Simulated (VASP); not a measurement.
# Ca2Ge3N (P6/mmm) in VASP: relaxation of cell and atoms with PBE

Aim: the relaxation of cell and atoms of Ca2Ge3N with PBE.

All numbers are computed with VASP 6.6.1; they aren't measurements. Logs are shortened: lines on timing, memory, paths and dates and some standing lists are left out, and cuts for length are marked.

### Step 1. The cell of the first run

The structure is hexagonal, space group P6/mmm (No. 191). Conventional cell: a = 5.832 Å, b = 5.832 Å, c = 3.659 Å, α = 90.00°, β = 90.00°, γ = 120.00°. Within 3.4 Å of Ca (site symmetry -6m2) lie 6 Ge at 2.49 Å and 3 Ca at 3.37 Å and 3 N at 3.37 Å. Within 3.3 Å of Ge (site symmetry mmm) lie 4 Ca at 2.49 Å and 4 Ge at 2.92 Å. Within 4.4 Å of N (site symmetry 6/mmm) lie 6 Ca at 3.37 Å and 12 Ge at 3.44 Å and 2 N at 3.66 Å.

The cell was generated, and may not be a known phase.

### Step 2. Relaxation of cell and atoms, PBE

Contents of INCAR:

```
SYSTEM = Ca2Ge3N
PREC = Accurate ; ENCUT = 1330
EDIFF = 1E-7 ; ISMEAR = 0
SIGMA = 0.1 ; LREAL = .False.
LASPH = .True. ; NELM = 120
ALGO = Normal ; ISIF = 3
LWAVE = .False. ; LCHARG = .False.
GGA = PE ; IBRION = 2
NSW = 90 ; EDIFFG = -0.04
GGA_COMPAT = .False. ; NELMIN = 4
```

Contents of KPOINTS:

```
regular mesh
0
Gamma
  3 3 6
  0 0 0
```

Contents of POSCAR:

```
Ca2Ge3N
1.0
    5.8324084200      0.0000000000      0.0000000000
   -2.9162042100      5.0510138500      0.0000000000
    0.0000000000      0.0000000000      3.6585106200
Ca Ge N
2 3 1
Direct
    0.3333333300      0.6666666700      0.0000000000
    0.6666666700      0.3333333300      0.0000000000
    0.5000000000      0.0000000000      0.5000000000
    0.5000000000      0.5000000000      0.5000000000
    0.0000000000      0.5000000000      0.5000000000
    0.0000000000      0.0000000000      0.0000000000
```

Potentials or basis: VASP PAW PBE potentials, release 64 (Ca_sv, Ge_d, N_h).

On the command line:

```sh
cat potpaw_PBE.64/Ca_sv/POTCAR potpaw_PBE.64/Ge_d/POTCAR potpaw_PBE.64/N_h/POTCAR > POTCAR
mpirun -np 1 vasp_std > vasp.out
```

OUTCAR:

```text
SYSTEM = Ca2Ge3N
   PREC = Accurate
   ENCUT = 1330
   EDIFF = 1E-7
   ISMEAR = 0
   LREAL = .False.
   LASPH = .True.
   NELM = 120
   ISIF = 3
   GGA = PE
   IBRION = 2
   NSW = 90
   EDIFFG = -0.04
   NELMIN = 4

 ion  position               nearest neighbor table
   1  0.333  0.667  0.000-   3 2.49   3 2.49   5 2.49   5 2.49   4 2.49   4 2.49
   2  0.667  0.333  0.000-   3 2.49   3 2.49   5 2.49   5 2.49   4 2.49   4 2.49
   3  0.500  0.000  0.500-   1 2.49   2 2.49   1 2.49   2 2.49   4 2.92   5 2.92   4 2.92   5 2.92

   4  0.500  0.500  0.500-   1 2.49   2 2.49   1 2.49   2 2.49   3 2.92   3 2.92   5 2.92   5 2.92

   5  0.000  0.500  0.500-   1 2.49   2 2.49   1 2.49   2 2.49   3 2.92   3 2.92   4 2.92   4 2.92

   6  0.000  0.000  0.000-

  LATTYP: Found a hexagonal cell.
 ALAT       =     5.8324084200
 C/A-ratio  =     0.6272727074

  Lattice vectors:

 A1 = (   5.8324084200,   0.0000000000,   0.0000000000)
 A2 = (  -2.9162042100,   5.0510138500,   0.0000000000)
 A3 = (   0.0000000000,   0.0000000000,   3.6585106200)

Analysis of symmetry for initial positions (statically):
=====================================================================
 Subroutine PRICEL returns:
 Original cell was already a primitive cell.

 Routine SETGRP: Setting up the symmetry group for a
 hexagonal supercell.

 Subroutine GETGRP returns: Found 24 space group operations
 (whereof 24 operations were pure point group operations)
 out of a pool of 24 trial point group operations.

The static configuration has the point symmetry D_6h.

Analysis of symmetry for dynamics (positions and initial velocities):
=====================================================================
 Subroutine PRICEL returns:
 Original cell was already a primitive cell.

 Routine SETGRP: Setting up the symmetry group for a
 hexagonal supercell.

 Subroutine GETGRP returns: Found 24 space group operations
 (whereof 24 operations were pure point group operations)
 out of a pool of 24 trial point group operations.

The dynamic configuration has the point symmetry D_6h.

 Subroutine INISYM returns: Found 24 space group operations
 (whereof 24 operations are pure point group operations),
 and found     1 'primitive' translations

----------------------------------------------------------------------------------------

                                     Primitive cell

  volume of cell :     107.7782

  direct lattice vectors                    reciprocal lattice vectors
     5.832408420  0.000000000  0.000000000     0.171455757  0.098990028  0.000000000
    -2.916204210  5.051013850  0.000000000     0.000000000  0.197980055  0.000000000
     0.000000000  0.000000000  3.658510620     0.000000000  0.000000000  0.273335273

  length of vectors
     5.832408420  5.832408414  3.658510620     0.197980055  0.197980055  0.273335273

  position of ions in fractional coordinates (direct lattice)
     0.333333330  0.666666670  0.000000000
     0.666666670  0.333333330  0.000000000
     0.500000000  0.000000000  0.500000000
     0.500000000  0.500000000  0.500000000
     0.000000000  0.500000000  0.500000000
     0.000000000  0.000000000  0.000000000

  ion indices of the primitive-cell ions
   primitive index   ion index
                 1           1
                 2           2
                 3           3
                 4           4
                 5           5
                 6           6

----------------------------------------------------------------------------------------

 KPOINTS: regular mesh

Automatic generation of k-mesh.
 Grid dimensions read from file:
 generate k-points for:    3    3    6

 Generating k-lattice:

  Cartesian coordinates                     Fractional coordinates (reciprocal lattice)
     0.057151919  0.032996676  0.000000000     0.333333333  0.000000000  0.000000000
     0.000000000  0.065993352  0.000000000     0.000000000  0.333333333  0.000000000
     0.000000000  0.000000000  0.045555879     0.000000000  0.000000000  0.166666667

  Length of vectors
     0.065993352  0.065993352  0.045555879

  Shift w.r.t. Gamma in fractional coordinates (k-lattice)
     0.000000000  0.000000000  0.000000000

 Subroutine IBZKPT returns following result:
 ===========================================

 Found     12 irreducible k-points:

 Following reciprocal coordinates:
            Coordinates               Weight
  0.000000  0.000000  0.000000      1.000000
  0.333333  0.000000  0.000000      6.000000
  0.333333  0.333333  0.000000      2.000000
  0.000000  0.000000  0.166667      2.000000
  0.333333  0.000000  0.166667     12.000000
  0.333333  0.333333  0.166667      4.000000
  0.000000  0.000000  0.333333      2.000000
  0.333333  0.000000  0.333333     12.000000
  0.333333  0.333333  0.333333      4.000000
  0.000000  0.000000  0.500000      1.000000
  0.333333  0.000000  0.500000      6.000000
  0.333333  0.333333  0.500000      2.000000
   k-points           NKPTS =     12   k-points in BZ     NKDIM =     12   number of bands    NBANDS=     40
   number of dos      NEDOS =    301   number of ions     NIONS =      6
   total plane-waves  NPLWV = 235200
   dimension x,y,z NGX =    70 NGY =   70 NGZ =   48
   dimension x,y,z NGXF=   140 NGYF=  140 NGZF=   96
   ions per type =               2   3   1
   NGX,Y,Z   is equivalent  to a cutoff of  19.95, 19.95, 21.81 a.u.
   NGXF,Y,Z  is equivalent  to a cutoff of  39.91, 39.91, 43.62 a.u.
 SYSTEM =  Ca2Ge3N
   PREC   = accura    normal or accurate (medium, high low for compatibility)
   ISTART =      0    job   : 0-new  1-cont  2-samecut
   ICHARG =      2    charge: 1-file 2-atom 10-const
   ISPIN  =      1    spin polarized calculation?
   LNONCOLLINEAR =      F non collinear calculations
   LSORBIT =      F    spin-orbit coupling
   LASPH  =      T    aspherical Exc in radial PAW
   ENCUT  = 1330.0 eV  97.75 Ry    9.89 a.u.  17.34 17.34 10.88*2*pi/ulx,y,z
   NELM   =    120;   NELMIN=  4; NELMDL= -5     # of ELM steps
   EDIFF  = 0.1E-06   stopping-criterion for ELM
   LREAL  =      F    real-space projection
   EDIFFG = -.4E-01   stopping-criterion for IOM
   NSW    =     90    number of steps for IOM
   IBRION =      2    ionic relax: 0-MD 1-quasi-New 2-CG
   NFREE  =      1    steps in history (QN), initial steepest desc. (CG)
   ISIF   =      3    stress and relaxation
   ISYM   =      2    0-nonsym 1-usesym 2-fastsym
   POTIM  = 0.5000    time-step for ionic-motion
   TEBEG  =    0.0;   TEEND  =   0.0 temperature during run
   PSTRESS=    0.0 pullay stress
   NELECT =      67.0000    total number of electrons
   NUPDOWN=      -1.0000    fix difference up-down
   EMIN   =  10.00;   EMAX   =-10.00  energy-range for DOS
   EFERMI =   0.00;   METHOD = LEGACY
   ISMEAR =     0;   SIGMA  =   0.10  broadening in eV -4-tet -1-fermi 0-gaus
   EFERMI_NEDOS =   21; number of points for ismear=-14 and -15
   IALGO  =     38    algorithm
   IMIX   =      4    mixing-type and parameters
     AMIX     =   0.40;   BMIX     =  1.00
     AMIX_MAG =   1.60;   BMIX_MAG =  1.00
  volume/ion in A,a.u.               =      17.96       121.22
  Fermi-wavevector in a.u.,A,eV,Ry     =   1.397192  2.640310 26.560561  1.952146
  Thomas-Fermi vector in A             =   2.520473
   LORBIT       =      0    0 simple, 1 ext, 2 COOP (PROOUT), +10 PAW based schemes
   GGA     = PE    functional components
   LHFCALC =     F    Hartree Fock is set to
   AEXX    =    0.0000 exact exchange contribution
   IVDW    =     0    specifies the selected vdW correction
   LEPSILON=     F    determine dielectric tensor
   LRPA    =     F    only Hartree local field effects (RPA)
 conjugate gradient relaxation of ions
 non-spin polarized calculation
 Gauss-broadening in eV      SIGMA  =   0.10
  energy-cutoff  :     1330.00
  volume of cell :      107.78
 maximum number of plane-waves:     11902
 NGX is ok and might be reduce to    70

--------------------------------------- Ionic step        1  -------------------------------------------

 number of electron      67.0000001 magnetization

 Free energy of the ion-electron system (eV)
  ---------------------------------------------------
  ext. energy  EPLUGINS =         0.00000000
  ---------------------------------------------------
  free energy    TOTEN  =       -14.05442786 eV

  energy without entropy =      -14.01521507  energy(sigma->0) =      -14.03482147

 E-fermi :   4.6297     XC(G=0): -10.6193

 val. band max:        4.5855367066   @ k =   0.0000   0.0000   0.1667
 cond. band min:       4.6746023519   @ k =   0.3333   0.0000   0.3333
 fundamental gap:      0.0890656453
 Fermi energy:         4.6296768776

 k-point     1 :       0.0000    0.0000    0.0000
  band No.  band energies     occupation
      1     -34.4214      2.00000
      2     -34.3481      2.00000
      3     -19.8958      2.00000
      4     -19.7570      2.00000
      5     -19.7275      2.00000
      6     -19.7275      2.00000
[... 618 lines left out ...]
  FREE ENERGIE OF THE ION-ELECTRON SYSTEM (eV)
  ---------------------------------------------------
  free  energy   TOTEN  =       -19.8986462688 eV

  energy  without entropy=      -19.8278635424  energy(sigma->0) =      -19.86325491

 E-fermi :   2.0388     XC(G=0):  -8.8604

 val. band max:        2.0223266551   @ k =   0.3333   0.3333   0.5000
 cond. band min:       2.0450013328   @ k =   0.3333   0.0000   0.5000
 fundamental gap:      0.0226746776
 Fermi energy:         2.0387815677

 k-point     1 :       0.0000    0.0000    0.0000
  band No.  band energies     occupation
      1     -38.5526      2.00000
      2     -38.5260      2.00000
      3     -22.0740      2.00000
      4     -22.0715      2.00000
      5     -22.0715      2.00000
      6     -22.0328      2.00000
[... 505 lines left out ...]
     39       5.1093      0.00000
     40       5.1093      0.00000

[... ionic steps 4 to 7 ...]

--------------------------------------- Ionic step        8  -------------------------------------------

 number of electron      66.9999987 magnetization

------------------------ aborting loop because EDIFF is reached ----------------------------------------

  FORCE on cell =-STRESS in cart. coord.  units (eV):
  Direction    XX          YY          ZZ          XY          YZ          ZX
  --------------------------------------------------------------------------------------
  -------------------------------------------------------------------------------------
  Total       -1.0963889     -1.0963889     -1.9385303      0.0000000     -0.0000000      0.0000000
  in kB      -13.0293088    -13.0293088    -23.0371812      0.0000000     -0.0000000      0.0000000
  external PRESSURE =     -16.3652663 kB  Pullay stress =       0.0000000 kB
[... 65 lines left out ...]
  energy  without entropy=      -22.1075306644  energy(sigma->0) =      -22.11859412

--------------------------------------- Ionic step       10  -------------------------------------------

 number of electron      66.9999997 magnetization

 Free energy of the ion-electron system (eV)
  ---------------------------------------------------
  ext. energy  EPLUGINS =         0.00000000
  ---------------------------------------------------
  free energy    TOTEN  =       -22.13457668 eV

  energy without entropy =      -22.11347198  energy(sigma->0) =      -22.12402433

 E-fermi :   4.0313     XC(G=0):  -9.8091

 val. band max:        3.9713529708   @ k =   0.3333   0.0000   0.0000
 cond. band min:       4.0507104824   @ k =   0.3333   0.0000   0.1667
 fundamental gap:      0.0793575116
 Fermi energy:         4.0312754155

 k-point     1 :       0.0000    0.0000    0.0000
  band No.  band energies     occupation
      1     -37.1513      2.00000
      2     -36.9769      2.00000
      3     -20.6216      2.00000
      4     -20.5977      2.00000
      5     -20.5977      2.00000
      6     -20.4710      2.00000
[... 538 lines left out ...]
  FREE ENERGIE OF THE ION-ELECTRON SYSTEM (eV)
  ---------------------------------------------------
  free  energy   TOTEN  =       -22.1345766850 eV

  energy  without entropy=      -22.1134719812  energy(sigma->0) =      -22.12402433

 reached required accuracy - stopping structural energy minimisation
```

Run time: 53 min. Hardware: 1 thread of Intel Xeon Platinum 8259CL at 2.50GHz (Skylake/Cascade Lake), shared host; peak memory 0.72 GiB.

What came out:

| Quantity | Value |
| --- | --- |
| Free energy | -22.1346 eV |
| Relaxed volume | 21.64 Å³/atom |
| Relaxed cell | a = 5.163 Å, b = 5.163 Å, c = 5.623 Å, α = 90.00°, β = 90.00°, γ = 120.00° |
| Space group after relaxing (to 0.1 Å) | P6/mmm (No. 191) |
| Energy gained by relaxing | 1346.7 meV/atom |
| Ionic steps | 10 |
| Pressure after relaxing | 0.0 GPa |
| Band gap on the k mesh | zero (an odd number of electrons rules out a gap without spin polarisation) |

The path:
| step | energy change (eV) | largest force (eV/Å) | pressure (GPa) | volume (Å³) |
| --- | --- | --- | --- | --- |
| 1 | 0.0000 | 0.0000 | 34.08 | 107.78 |
| 2 | -5.7814 | 0.0000 | -3.97 | 177.02 |
| 3 | -5.8442 | 0.0000 | -2.02 | 165.47 |
| 4 | -5.8452 | 0.0000 | -2.76 | 169.37 |
| 5 | -6.6125 | 0.0000 | -3.59 | 161.92 |
| 6 | -8.0464 | 0.0000 | -1.83 | 135.63 |
| 7 | -8.0536 | 0.0000 | -1.42 | 134.02 |
| 8 | -8.0516 | 0.0000 | -1.64 | 134.82 |
| 9 | -8.0752 | 0.0000 | 0.79 | 127.83 |
| 10 | -8.0801 | 0.0000 | 0.04 | 129.82 |

Final structure:
```
CELL_PARAMETERS angstrom
5.16317 0.00000 0.00000
-2.58158 4.47143 0.00000
0.00000 0.00000 5.62293
ATOMIC_POSITIONS crystal
Ca 0.33333 0.66667 0.00000
Ca 0.66667 0.33333 0.00000
Ge 0.50000 0.00000 0.50000
Ge 0.50000 0.50000 0.50000
Ge 0.00000 0.50000 0.50000
N 0.00000 0.00000 0.00000
```

Caveat: the k points lie up to 0.47 Å⁻¹ apart in the final cell, too coarse for converged energies and pressures of a metal; the volume moved by over 15 % at a fixed basis, so the end points are rough; an odd number of electrons without spin polarisation forces a metal; a magnetic or distorted state may lie lower.

The gap in the log of VASP goes by the Fermi energy; the results here count the filled bands.